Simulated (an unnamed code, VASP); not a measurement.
**One calculation of As, two programs**

File POSCAR:

```
As
1.0
    1.9176846343      1.1071757398      3.5829826684
   -1.9176846343      1.1071757398      3.5829826684
    0.0000000000     -2.2143514796      3.5829826684
As
2
Direct
    0.2260000000      0.2260000000      0.2260000000
    0.7740000000      0.7740000000      0.7740000000
```

The input INCAR.step1:

```
PREC     = Accurate       # precision mode
ENCUT    = 400            # plane-wave cutoff, eV
EDIFF    = 1E-5           # SCF threshold, eV
ISMEAR   = -1             # smearing method
SIGMA    = 0.05           # smearing width, eV
LREAL    = False          # projectors in reciprocal space
LASPH    = True           # aspherical terms in the spheres
NELM     = 120            # most SCF steps
ALGO     = Normal         # electronic algorithm
ISIF     = 2              # what is computed and relaxed
LWAVE    = True           # write WAVECAR
GGA      = PE             # functional
NBANDS   = 22             # bands
GGA_COMPAT= False
```

INCAR.step2

```
PREC     = Accurate       # precision mode
ENCUT    = 400            # plane-wave cutoff, eV
EDIFF    = 1E-6           # SCF threshold, eV
ISMEAR   = -1             # smearing method
SIGMA    = 0.05           # smearing width, eV
LREAL    = False          # projectors in reciprocal space
LASPH    = True           # aspherical terms in the spheres
NELM     = 120            # most SCF steps
ALGO     = Normal         # electronic algorithm
ISIF     = 2              # what is computed and relaxed
LWAVE    = False          # write WAVECAR
LCHARG   = True           # write CHGCAR
GGA      = PE             # functional
LHFCALC  = True           # exact exchange
AEXX     = 0.25           # exact-exchange fraction
PRECFOCK = Normal       
LELF     = True           # ELF
LVHAR    = True         
ISTART   = 1            
NBANDS   = 22             # bands
GGA_COMPAT= False
```

Contents of KPOINTS:

```
Automatic mesh
0
Gamma
  4 4 4
```

Contents of input.yaml:

```yaml
crystal:
  lattice:
    - [1.9176846343, 1.1071757398, 3.5829826684]
    - [-1.9176846343, 1.1071757398, 3.5829826684]
    - [0.0, -2.2143514796, 3.5829826684]
  atoms:
    - { symbol: As, position: [0.226, 0.226, 0.226] }
    - { symbol: As, position: [0.774, 0.774, 0.774] }
hamiltonian:
  xc: pbe0
  pseudopotentials: { kind: paw }
kpoints:
  mp_grid: { grid: [4, 4, 4] }
scf:
  occupations: { method: fermi_dirac, width: 0.05 }
output:
  forces: true
  stress: true
  eigenvalues: true
```

Alike in both runs: task single point; functional PBE0; k mesh 4 × 4 × 4; occupations fermi-dirac, width 0.05 eV; no spin polarisation.

|  | VASP | unnamed code |
| --- | --- | --- |
| version | VASP 6.6.1 | unnamed code |
| potentials or method | VASP PAW PBE potentials, release 64 (As_d) | unnamed-code PAW |
| plane-wave cutoff (eV) | 400 | 420 |
| valence electrons in the cell | 30 | 30 |

```tsv
	VASP	unnamed code	unnamed code less VASP
gap on the k mesh at the Fermi level (eV)	1.18	1.07	-0.110
least direct gap on the mesh (eV)	1.18	1.12	-0.068
rms of the force components (eV/Å)	0.310	0.326	+0.0160
```

Atom by atom the forces differ by 0.016 eV/Å (rms over components).

The k mesh is coarse, so the values compare programs but aren't converged.

Cost of the runs:

|  | VASP | unnamed code |
| --- | --- | --- |
| wall time | not given | 10 s |
| run on | 1 core | 2 threads |
| processor | Intel Xeon 6975P-C (Granite Rapids) | Arm Neoverse V1 |
| launch command | `mpirun -np 1 vasp_std > vasp.out` | `dft run input.yaml --threads 2 --pin off --max-ram 5632MiB --backend cpu --events-out ev --progress --plain --runs-dir out` |

Each time is that of a single run on a shared host, so it is rough. A time includes anything else that the run computed. The unnamed code was a development build. These times show the scale of the cost.
